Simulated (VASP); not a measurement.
Wanted: the native input for a VASP 6.6.1 run.

```
Task                   : single point
Functional             : PBE
Potentials or basis    : VASP PAW PBE potentials, release 64 (P, Ga_d, As)
Cutoff                 : 520 eV
k mesh                 : 6 × 6 × 6
Occupations            : fermi-dirac, width 0.02 eV
Spin                   : non-collinear spin, zero start, spin-orbit coupling
Starting moments       : [[0.0, 0.0, 0.0], [0.0, 0.0, 0.0], [0.0, 0.0, 0.0], [0.0, 0.0, 0.0], [0.0, 0.0, 0.0], [0.0, 0.0, 0.0], [0.0, 0.0, 0.0], [0.0, 0.0, 0.0]] μB
Dipole correction      : no
Further INCAR settings : ALGO = Normal; EDIFF = 1e-06; NBANDS = 90
```

The structure of Ga4As3P lies in POSCAR:

```
Ga4As3P
1.0
   -2.8058871120      2.8058871120      5.6106343001
    2.8058871120     -2.8058871120      5.6106343001
    2.8058871120      2.8058871120     -5.6106343001
P Ga As
1 4 3
Direct
    0.0000000000      0.0000000000      0.0000000000
    0.6333247871      0.6333247871      0.5123560538
    0.8790312667      0.3666752129      0.0000000000
    0.1209687333      0.1209687333      0.4876439462
    0.3666752129      0.8790312667      0.0000000000
    0.2500000000      0.7500000000      0.5000000000
    0.5000000000      0.5000000000      0.0000000000
    0.7500000000      0.2500000000      0.5000000000
```

The input as run:

INCAR

```
ALGO     = Normal         # electronic algorithm
EDIFF    = 1E-6           # SCF threshold, eV
ENCUT    = 520            # plane-wave cutoff, eV
GGA      = PE             # functional
GGA_COMPAT= False        
ISIF     = 2              # what is computed and relaxed
ISMEAR   = -1             # smearing method
KPAR     = 4            
LASPH    = True           # aspherical terms in the spheres
LCHARG   = False          # write CHGCAR
LORBIT   = 11             # projections on sites
LORBMOM  = True         
LREAL    = False          # projectors in reciprocal space
LSORBIT  = True           # spin-orbit coupling
LWAVE    = False          # write WAVECAR
MAGMOM   = 0 0 0 0 0 0 0 0 0 0 0 0 0 0 0 0 0 0 0 0 0 0 0 0 # initial moments
NBANDS   = 90             # bands
NELM     = 150            # most SCF steps
PREC     = Accurate       # precision mode
SIGMA    = 0.02           # smearing width, eV
```

KPOINTS

```
k-points
0
Gamma
  6 6 6
```

Potentials or basis: VASP PAW PBE potentials, release 64 (P, Ga_d, As).

The run is started by

```sh
$ cat potpaw_PBE.64/P/POTCAR potpaw_PBE.64/Ga_d/POTCAR potpaw_PBE.64/As/POTCAR > POTCAR
$ mpirun -np 4 vasp_ncl > vasp.out
```

Results of the run:

```
Pressure                                              : 2.8 GPa
Largest force                                         : 0.063 eV/Å
Net moment                                            : 0.00 μB per cell
Valence electrons inside the program's atomic spheres : P 2.53; Ga 11.68; As 2.85, 2.83 (each value once)
```

Wall time 9.6 min on 4 MPI ranks on Intel(R) Xeon(R) Platinum 8488C (Sapphire Rapids) (shared host), peak memory 1.5 GiB a rank.
